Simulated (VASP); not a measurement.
# SnF3 (P1) in VASP: further runs

The runs below take SnF3 through single point, with LDA.

All numbers are computed with VASP 6.6.1; they aren't measurements. Logs are shortened: lines on timing, memory, paths and dates and some standing lists are left out, and cuts for length are marked.

## Step 1: The cell of the first run

The typed cell holds 16 atoms: a = 6.037 Å, b = 6.037 Å, c = 8.537 Å, α = 90.00°, β = 90.00°, γ = 90.00°.

## Step 2: Single point, LDA (dynamics (nvt langevin) at 2200 K, volume x 1.08, from the last frame before)

INCAR reads:

```
SYSTEM = SnF3
PREC = Accurate ; ENCUT = 520
EDIFF = 1E-7 ; ISMEAR = -1
SIGMA = 0.1896 ; LREAL = Auto
LASPH = .True. ; NELM = 100
ALGO = Normal ; ISIF = 2
LWAVE = .False. ; LCHARG = .True.
GGA = CA ; LELF = .True.
LVHAR = .True. ; NBANDS = 84
```

KPOINTS reads:

```
Automatic mesh
0
Gamma
  2 2 1
  0.5 0.5 0
```

POSCAR reads:

```
SnF3
1.0
    4.2686129557      0.0000000000     -4.2686129557
   -4.2686129557      0.0000000000     -4.2686129557
    0.0000000000      8.5372259114      0.0000000000
Sn F
4 12
Direct
    0.5045482039      0.4926117739      0.5012385808
   -0.0347684369     -0.0218935286      0.0052046180
    0.4947884762      0.5158051392     -0.0107383828
    0.0045168068      0.0078227987      0.5174488816
    0.2381723315      0.7107759667      0.0218402326
    0.7992969931      0.2399893152      0.5426972471
    0.5367708489      0.5293625877      0.7668055253
   -0.0664679611      0.0807815100      0.2846846300
    0.7507426963      0.3115731067      0.0568640218
    0.2570521177      0.7921317850      0.4511408085
    0.4063311708      0.5435525601      0.2290809708
    0.0301745558      0.0448563742      0.7501387531
    0.8017995624      0.6840559288     -0.0182811140
    0.3021462741      0.1603995272      0.4886727894
    0.2702902587      0.2494926364     -0.0364915961
    0.7881607058      0.7402383474      0.5176927548
```

Potentials or basis: VASP PAW LDA potentials, release 64 (Sn_d, F).

On the command line:

```bash
$ cat potpaw_LDA.64/Sn_d/POTCAR potpaw_LDA.64/F/POTCAR > POTCAR
$ mpirun -np 1 vasp_std > vasp.out
```

OUTCAR:

```text
SYSTEM = SnF3
   PREC = Accurate
   ENCUT = 520
   EDIFF = 1E-7
   ISMEAR = -1
   LREAL = Auto
   LASPH = .True.
   NELM = 100
   ISIF = 2
   GGA = CA

 ion  position               nearest neighbor table
   1  0.505  0.493  0.501-  16 2.28   7 2.29  14 2.35   6 2.37  10 2.38  11 2.42
   2  0.965  0.978  0.005-  13 2.04  12 2.25   5 2.31   9 2.43   8 2.47  15 2.49
   3  0.495  0.516  0.989-   7 1.92   5 1.97   9 2.06  15 2.11  13 2.11  11 2.12
   4  0.005  0.008  0.517-   6 1.88  12 2.01  14 2.03  16 2.08   8 2.08  10 2.08
   5  0.238  0.711  0.022-   3 1.97   2 2.31
   6  0.799  0.240  0.543-   4 1.88   1 2.37
   7  0.537  0.529  0.767-   3 1.92   1 2.29
   8  0.934  0.081  0.285-   4 2.08   2 2.47
   9  0.751  0.312  0.057-   3 2.06   2 2.43
  10  0.257  0.792  0.451-   4 2.08   1 2.38
  11  0.406  0.544  0.229-   3 2.12   1 2.42
  12  0.030  0.045  0.750-   4 2.01   2 2.25
  13  0.802  0.684  0.982-   2 2.04   3 2.11
  14  0.302  0.160  0.489-   4 2.03   1 2.35
  15  0.270  0.249  0.964-   3 2.11   2 2.49
  16  0.788  0.740  0.518-   4 2.08   1 2.28

  LATTYP: Found a simple tetragonal cell.
 ALAT       =     6.0367303345
 C/A-ratio  =     1.4142135624

  Lattice vectors:

 A1 = (   4.2686129557,   0.0000000000,  -4.2686129557)
 A2 = (  -4.2686129557,   0.0000000000,  -4.2686129557)
 A3 = (   0.0000000000,   8.5372259114,   0.0000000000)

Analysis of symmetry for initial positions (statically):
=====================================================================
 Subroutine PRICEL returns:
 Original cell was already a primitive cell.

 Routine SETGRP: Setting up the symmetry group for a
 simple tetragonal supercell.

 Subroutine GETGRP returns: Found  1 space group operations
 (whereof  1 operations were pure point group operations)
 out of a pool of 16 trial point group operations.

The static configuration has the point symmetry C_1 .

Analysis of symmetry for dynamics (positions and initial velocities):
=====================================================================
 Subroutine PRICEL returns:
 Original cell was already a primitive cell.

 Routine SETGRP: Setting up the symmetry group for a
 simple tetragonal supercell.

 Subroutine GETGRP returns: Found  1 space group operations
 (whereof  1 operations were pure point group operations)
 out of a pool of 16 trial point group operations.

The dynamic configuration has the point symmetry C_1 .

 Subroutine INISYM returns: Found  1 space group operations
 (whereof  1 operations are pure point group operations),
 and found     1 'primitive' translations

----------------------------------------------------------------------------------------

                                     Primitive cell

  volume of cell :     311.1146

  direct lattice vectors                    reciprocal lattice vectors
     4.268612956  0.000000000 -4.268612956     0.117134068  0.000000000 -0.117134068
    -4.268612956  0.000000000 -4.268612956    -0.117134068  0.000000000 -0.117134068
     0.000000000  8.537225911  0.000000000     0.000000000  0.117134068  0.000000000

  length of vectors
     6.036730334  6.036730334  8.537225911     0.165652588  0.165652588  0.117134068

  position of ions in fractional coordinates (direct lattice)
     0.504548204  0.492611774  0.501238581
     0.965231563  0.978106471  0.005204618
     0.494788476  0.515805139  0.989261617
     0.004516807  0.007822799  0.517448882
     0.238172332  0.710775967  0.021840233
     0.799296993  0.239989315  0.542697247
[... 8 lines left out ...]
     0.270290259  0.249492636  0.963508404
     0.788160706  0.740238347  0.517692755

  ion indices of the primitive-cell ions
   primitive index   ion index
                 1           1
                 2           2
                 3           3
                 4           4
                 5           5
                 6           6
[... 8 lines left out ...]
                15          15
                16          16

----------------------------------------------------------------------------------------

 KPOINTS: Automatic mesh

Automatic generation of k-mesh.
 Grid dimensions read from file:
 generate k-points for:    2    2    1

 Generating k-lattice:

  Cartesian coordinates                     Fractional coordinates (reciprocal lattice)
     0.058567034  0.000000000 -0.058567034     0.500000000  0.000000000  0.000000000
    -0.058567034  0.000000000 -0.058567034     0.000000000  0.500000000  0.000000000
     0.000000000  0.117134068  0.000000000     0.000000000  0.000000000  1.000000000

  Length of vectors
     0.082826294  0.082826294  0.117134068

  Shift w.r.t. Gamma in fractional coordinates (k-lattice)
     0.500000000  0.500000000  0.000000000

 Subroutine IBZKPT returns following result:
 ===========================================

 Found      2 irreducible k-points:

 Following reciprocal coordinates:
            Coordinates               Weight
  0.250000  0.250000  0.000000      2.000000
 -0.250000  0.250000  0.000000      2.000000
   k-points           NKPTS =      2   k-points in BZ     NKDIM =      2   number of bands    NBANDS=     84
   number of dos      NEDOS =    301   number of ions     NIONS =     16
   total plane-waves  NPLWV = 147456
   dimension x,y,z NGX =    48 NGY =   48 NGZ =   64
   dimension x,y,z NGXF=    96 NGYF=   96 NGZF=  128
   ions per type =               4  12
   NGX,Y,Z   is equivalent  to a cutoff of  13.22, 13.22, 12.46 a.u.
   NGXF,Y,Z  is equivalent  to a cutoff of  26.44, 26.44, 24.93 a.u.
 SYSTEM =  SnF3
   PREC   = accura    normal or accurate (medium, high low for compatibility)
   ISTART =      0    job   : 0-new  1-cont  2-samecut
   ICHARG =      2    charge: 1-file 2-atom 10-const
   ISPIN  =      1    spin polarized calculation?
   LNONCOLLINEAR =      F non collinear calculations
   LSORBIT =      F    spin-orbit coupling
   LASPH  =      T    aspherical Exc in radial PAW
   ENCUT  =  520.0 eV  38.22 Ry    6.18 a.u.  11.22 11.22 15.87*2*pi/ulx,y,z
   NELM   =    100;   NELMIN=  2; NELMDL= -5     # of ELM steps
   EDIFF  = 0.1E-06   stopping-criterion for ELM
   LREAL  =      T    real-space projection
   EDIFFG = 0.1E-05   stopping-criterion for IOM
   NSW    =      0    number of steps for IOM
   IBRION =     -1    ionic relax: 0-MD 1-quasi-New 2-CG
   NFREE  =      0    steps in history (QN), initial steepest desc. (CG)
   ISIF   =      2    stress and relaxation
   ISYM   =      2    0-nonsym 1-usesym 2-fastsym
   POTIM  = 0.5000    time-step for ionic-motion
   TEBEG  =    0.0;   TEEND  =   0.0 temperature during run
   PSTRESS=    0.0 pullay stress
   NELECT =     140.0000    total number of electrons
   NUPDOWN=      -1.0000    fix difference up-down
   EMIN   =  10.00;   EMAX   =-10.00  energy-range for DOS
   EFERMI =   0.00;   METHOD = LEGACY
   ISMEAR =    -1;   SIGMA  =   0.19  broadening in eV -4-tet -1-fermi 0-gaus
   EFERMI_NEDOS =   21; number of points for ismear=-14 and -15
   IALGO  =     38    algorithm
   IMIX   =      4    mixing-type and parameters
     AMIX     =   0.40;   BMIX     =  1.00
     AMIX_MAG =   1.60;   BMIX_MAG =  1.00
  volume/ion in A,a.u.               =      19.44       131.22
  Fermi-wavevector in a.u.,A,eV,Ry     =   1.254519  2.370698 21.413108  1.573819
  Thomas-Fermi vector in A             =   2.388320
   LORBIT       =      0    0 simple, 1 ext, 2 COOP (PROOUT), +10 PAW based schemes
   GGA     = CA    functional components
   LHFCALC =     F    Hartree Fock is set to
   AEXX    =    0.0000 exact exchange contribution
   IVDW    =     0    specifies the selected vdW correction
   LEPSILON=     F    determine dielectric tensor
   LRPA    =     F    only Hartree local field effects (RPA)
 non-spin polarized calculation
  energy-cutoff  :      520.00
  volume of cell :      311.11
 maximum number of plane-waves:      8356
 NGX is ok and might be reduce to    48
   NGX = 23   NGY = 23   NGZ = 31

 number of electron     140.0000032 magnetization

 Free energy of the ion-electron system (eV)
  ---------------------------------------------------
  ext. energy  EPLUGINS =         0.00000000
  ---------------------------------------------------
  free energy    TOTEN  =       -81.10067278 eV

  energy without entropy =      -81.08932255  energy(sigma->0) =      -81.09499766

 E-fermi :   0.9783     XC(G=0):  -8.4387

 val. band max:       -0.1780060674   @ k =   0.2500   0.2500   0.0000
 cond. band min:       2.1355151215   @ k =  -0.2500   0.2500   0.0000
 fundamental gap:      2.3135211889
 Fermi energy:         0.9782705790

 k-point     1 :       0.2500    0.2500    0.0000
  band No.  band energies     occupation
      1     -24.0687      2.00000
      2     -23.7277      2.00000
      3     -23.4685      2.00000
      4     -23.3745      2.00000
      5     -23.2816      2.00000
      6     -22.8325      2.00000
[... 74 lines left out ...]
     81       7.6222      0.00000
     82       8.0718      0.00000

 k-point     2 :      -0.2500    0.2500    0.0000
  band No.  band energies     occupation
      1     -24.0685      2.00000
      2     -23.7196      2.00000
      3     -23.4751      2.00000
      4     -23.3764      2.00000
      5     -23.2705      2.00000
      6     -22.8733      2.00000
[... 74 lines left out ...]
     81       7.8277      0.00000
     82       8.0068      0.00000
 [bands above 82 left out]

------------------------ aborting loop because EDIFF is reached ----------------------------------------

  FORCE on cell =-STRESS in cart. coord.  units (eV):
  Direction    XX          YY          ZZ          XY          YZ          ZX
  --------------------------------------------------------------------------------------
  -------------------------------------------------------------------------------------
  Total       -2.8785705     -4.9423807     -5.6163797      1.2447606     -0.9512055      4.4835587
  in kB      -14.8240587    -25.4522657    -28.9232253      6.4102668     -4.8985170     23.0894248
  external PRESSURE =     -23.0665166 kB  Pullay stress =       0.0000000 kB

 VOLUME and BASIS-vectors are now :
 -----------------------------------------------------------------------------
  energy-cutoff  :      520.00
  volume of cell :      311.11
      direct lattice vectors                 reciprocal lattice vectors
     4.268612956  0.000000000 -4.268612956     0.117134068  0.000000000 -0.117134068
    -4.268612956  0.000000000 -4.268612956    -0.117134068  0.000000000 -0.117134068
     0.000000000  8.537225911  0.000000000     0.000000000  0.117134068  0.000000000

 POSITION                                       TOTAL-FORCE (eV/Angst)
 -----------------------------------------------------------------------------------
      0.05095      4.27919     -4.25649        -0.455947     -1.245093      0.306146
     -0.05496      0.04443     -8.29536        -0.545979      1.033387     -2.236782
     -0.08971      8.44555     -4.31383         1.628511      3.334413      1.924714
     -0.01411      4.41758     -0.05267         2.727493     -2.415502     -0.061472
     -2.01736      0.18645     -4.05069        -0.814980     -1.260222     -0.503126
      2.38747      4.63313     -4.43631        -1.967451      0.377756     -0.063486
[... 8 lines left out ...]
      0.08878      8.22569     -2.21875         0.064714      0.160029     -1.572641
      0.20456      4.41966     -6.52414        -0.155508      0.156074     -1.187961
 -----------------------------------------------------------------------------------
    total drift:                                0.011642      0.007218     -0.008980

  FREE ENERGIE OF THE ION-ELECTRON SYSTEM (eV)
  ---------------------------------------------------
  free  energy   TOTEN  =       -81.1006727763 eV

  energy  without entropy=      -81.0893225485  energy(sigma->0) =      -81.09499766
```

Wall time 64 s (1 thread of Intel Xeon 6975P-C (Granite Rapids), shared host); peak memory 0.28 GiB.

What came out:

```
Free energy            : -81.1007 eV
Pressure               : -2.3 GPa
Largest force          : 4.180 eV/Å
Band gap on the k mesh : 2.31 eV, indirect (least direct gap 2.36 eV)
```

Forces in eV/Å, atoms in the order of the input:
```
Sn  -0.456 -1.245  0.306
Sn  -0.546  1.033 -2.237
Sn   1.629  3.334  1.925
Sn   2.727 -2.416 -0.061
F   -0.815 -1.260 -0.503
F   -1.967  0.378 -0.063
F   -0.223 -0.739  0.016
F    0.914  0.866  0.285
F   -0.800 -0.568  0.978
F   -0.264  0.786  1.276
F    1.512 -0.324 -0.564
F    0.452 -0.518  0.435
F   -0.836 -0.157  1.524
F   -1.236  0.514 -0.554
F    0.065  0.160 -1.573
F   -0.156  0.156 -1.188
```

Levels at points of the mesh, in eV from the valence-band top:
| k point | band 68 | band 69 | band 70 | band 71 | band 72 | band 73 |
| --- | --- | --- | --- | --- | --- | --- |
| (0.25, 0.25, 0.00) | -2.06 | -0.88 | 0.00 | 2.39 | 2.79 | 4.40 |

Caveat: the k points lie up to 0.74 Å⁻¹ apart; spin-orbit coupling is left out, which moves the levels of the heavy elements; forces of over 1 eV/Å act on the atoms, so gaps and moduli don't describe the material at rest.

## Step 3: Single point, LDA (dynamics (nvt langevin) at 2200 K, volume x 1.08, from the last frame before)

INCAR reads:

```
PREC = Accurate
ENCUT = 520
EDIFF = 1E-6
ISMEAR = -1
SIGMA = 0.1896
LREAL = Auto
LASPH = T
NELM = 100
ALGO = Normal
ISIF = 2
LWAVE = F
LCHARG = F
NBANDS = 84
```

KPOINTS is that of step 2.

POSCAR reads:

```
SnF3
1.0
    4.2686129557      0.0000000000     -4.2686129557
   -4.2686129557      0.0000000000     -4.2686129557
    0.0000000000      8.5372259114      0.0000000000
Sn F
4 12
Direct
    0.5059740769      0.4847842898      0.4885379681
   -0.0260255500     -0.0156151426      0.0075483536
    0.4889580109      0.4880656835     -0.0169228273
    0.0170105607      0.0228768691      0.5092832315
    0.2292559691      0.7272657494      0.0063344933
    0.7902071551      0.2555545587      0.5829329166
    0.5905601014      0.5132663755      0.7320367371
   -0.0615934269      0.1050293162      0.2837128858
    0.7156196947      0.2468346301      0.0589297982
    0.1833600301      0.7632568316      0.4208010936
    0.3899551253      0.4344091440      0.2040733159
    0.0797257806      0.0695733024      0.7555822075
    0.7099553254      0.7145376101     -0.0375220245
    0.3166670331      0.1645162040      0.5021745992
    0.2629431414      0.2433346642     -0.0546104794
    0.8441051080      0.7520016533      0.5631425301
```

Potentials or basis: VASP PAW LDA potentials, release 64 (Sn_d, F).

On the command line:

```bash
$ cat potpaw_LDA.64/Sn_d/POTCAR potpaw_LDA.64/F/POTCAR > POTCAR
$ mpirun -np 1 vasp_std > vasp.out
```

It took 52 s on 1 thread of Intel Xeon 6975P-C (Granite Rapids), shared host; peak memory 0.28 GiB.

Results (log left out):

```yaml
Free_energy: -80.9705 eV
Pressure: -4.3 GPa
Largest_force: 2.483 eV/Å
Band_gap_on_the_k_mesh: 2.44 eV, direct
```

Forces in eV/Å, atoms in the order of the input:
```
Sn   0.252 -0.125 -0.411
Sn  -0.141 -0.263 -1.001
Sn   0.137  0.252  2.467
Sn   0.084  0.714  0.799
F    1.457 -0.546 -0.221
F    0.843 -1.220  0.194
F   -0.872  1.595  1.291
F    0.552  1.187  0.044
F   -1.190 -1.099 -0.269
F    0.258  0.178 -0.716
F    0.069 -0.024 -0.761
F    0.220 -1.566  1.303
F   -0.138  0.609 -0.877
F   -0.410  0.006 -0.353
F   -0.066  0.395 -1.391
F   -1.056 -0.093 -0.096
```

Stress tensor (GPa, compression positive):
```
-4.67 -0.31 -0.40
-0.31 -6.02 -1.42
-0.40 -1.42 -2.20
```

Levels at points of the mesh, in eV from the valence-band top:
```
           k point  band 66  band 67  band 68  band 69  band 70  band 71  band 72  band 73  band 74  band 75
(0.25, 0.25, 0.00)    -1.98    -1.81    -1.47    -0.67     0.00     2.44     3.04     4.22     5.01     5.34
```

Caveat: the k points lie up to 0.74 Å⁻¹ apart; spin-orbit coupling is left out, which moves the levels of the heavy elements; forces of over 1 eV/Å act on the atoms, so gaps and moduli don't describe the material at rest. A k mesh can miss the band edges.

## Step 4: Single point, LDA (dynamics (nvt langevin) at 2200 K, volume x 1.08, from the last frame before)

INCAR reads:

```
SYSTEM = SnF3
PREC = Accurate ; ENCUT = 520
EDIFF = 1E-7 ; ISMEAR = -1
SIGMA = 0.1896 ; LREAL = Auto
LASPH = .TRUE. ; NELM = 100
ALGO = Normal ; ISIF = 2
LWAVE = .FALSE. ; LCHARG = .FALSE.
GGA = CA ; NBANDS = 84
```

KPOINTS is that of step 3.

POSCAR reads:

```
SnF3
1.0
    4.2686129557      0.0000000000     -4.2686129557
   -4.2686129557      0.0000000000     -4.2686129557
    0.0000000000      8.5372259114      0.0000000000
Sn F
4 12
Direct
    0.5018322163      0.4794122871      0.4865921370
   -0.0195270691     -0.0022535423     -0.0039477695
    0.4794391108      0.4583788740     -0.0290879031
    0.0185058943      0.0240847556      0.5065046943
    0.2683268574      0.6787416732     -0.0088692745
    0.8035398233      0.2643874045      0.5665157570
    0.5133440353      0.5286712624      0.7504523210
   -0.0874061443      0.1264731672      0.3018841280
    0.6332696424      0.1916821713     -0.0440561142
    0.2129678913      0.8042719112      0.4249032458
    0.4006087030      0.3450590427      0.1903008093
    0.1018542802      0.0039972001      0.7126380470
    0.6417277763      0.7688468207      0.0032017426
    0.3268632023      0.1766399315      0.4922310881
    0.2256317239      0.1986128770     -0.0651928397
    0.8216833047      0.7329910283      0.5363584199
```

On the command line:

```bash
$ cat potpaw_LDA.64/Sn_d/POTCAR potpaw_LDA.64/F/POTCAR > POTCAR
$ mpirun -np 1 vasp_std > vasp.out
```

Wall time 77 s (1 thread of Intel Xeon 6975P-C (Granite Rapids), shared host); peak memory 0.28 GiB.

Results (log left out):

```
Free energy            : -80.4822 eV
Pressure               : 0.0 GPa
Largest force          : 3.297 eV/Å
Band gap on the k mesh : 3.26 eV, indirect (least direct gap 3.30 eV)
```

Forces on the atoms (eV/Å):
```
Sn   0.130 -0.403 -1.015
Sn   0.338  0.474  1.577
Sn  -0.937  2.164 -0.158
Sn  -0.773 -2.471  1.793
F   -3.122  0.072  1.057
F   -0.079  0.208  0.151
F    0.121 -0.916  0.268
F    0.413 -0.535  0.013
F    2.441 -0.356 -0.587
F    1.447 -0.540  0.343
F   -0.148 -0.500 -1.184
F    0.456  3.001  0.239
F    1.813  0.021  0.749
F   -0.673  0.212  0.131
F   -0.582 -0.191 -2.310
F   -0.842 -0.239 -1.067
```

Stress tensor (GPa, compression positive):
```
 2.08 -0.62 -1.08
-0.62  1.13 -0.73
-1.08 -0.73 -3.15
```

Levels at points of the mesh, in eV from the valence-band top:
| k point | band 66 | band 67 | band 68 | band 69 | band 70 | band 71 | band 72 | band 73 | band 74 | band 75 |
| --- | --- | --- | --- | --- | --- | --- | --- | --- | --- | --- |
| (0.25, 0.25, 0.00) | -1.73 | -1.71 | -1.38 | -0.50 | 0.00 | 3.46 | 4.08 | 4.47 | 4.65 | 4.87 |

Caveat: the k points lie up to 0.74 Å⁻¹ apart; spin-orbit coupling is left out, which moves the levels of the heavy elements; forces of over 1 eV/Å act on the atoms, so gaps and moduli don't describe the material at rest.
